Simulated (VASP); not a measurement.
Wanted: the native input for a VASP 6.6.1 run.

```yaml
Task: single point
Functional: PBE
Potentials_or_basis: VASP PAW PBE potentials, release 64 (Y_sv, N)
Cutoff: 600 eV
k_mesh: 6 × 6 × 6
Occupations: gaussian, width 0.01 eV
Spin: no spin polarisation
Dipole_correction: no
Further_INCAR_settings: ALGO = Normal; EDIFF = 1e-06; NBANDS = 15
```

The structure of YN lies in POSCAR:

```
YN
1.0
    0.0000000000      2.6479930000      2.6479930000
    2.6479930000      0.0000000000      2.6479930000
    2.6479930000      2.6479930000      0.0000000000
Y N
1 1
Direct
    0.0000000000      0.0000000000      0.0000000000
    0.7500000000      0.7500000000      0.7500000000
```

These files were run (other wordings do the same):

INCAR

```
PREC = Accurate
ENCUT = 600
EDIFF = 1E-6
ISMEAR = 0
SIGMA = 0.01
LREAL = False
LASPH = True
NELM = 120
ALGO = Normal
ISIF = 2
LWAVE = False
LCHARG = True
GGA = PE
LELF = True
LVHAR = True
NBANDS = 15
GGA_COMPAT = False
```

KPOINTS

```
regular mesh
0
Gamma
  6 6 6
```

Potentials or basis: VASP PAW PBE potentials, release 64 (Y_sv, N).

Command:

```sh
$ cat potpaw_PBE.64/Y_sv/POTCAR potpaw_PBE.64/N/POTCAR > POTCAR
$ mpirun -np 1 vasp_std > vasp.out
```

It gave:

```json
{
 "Pressure": "-1.3 GPa",
 "Band gap on the k mesh": "2.03 eV, indirect (least direct gap 2.23 eV)"
}
```

Run time: 17 s on 1 thread of Intel Xeon 6975P-C, with other jobs on the host, peak memory 0.19 GiB.
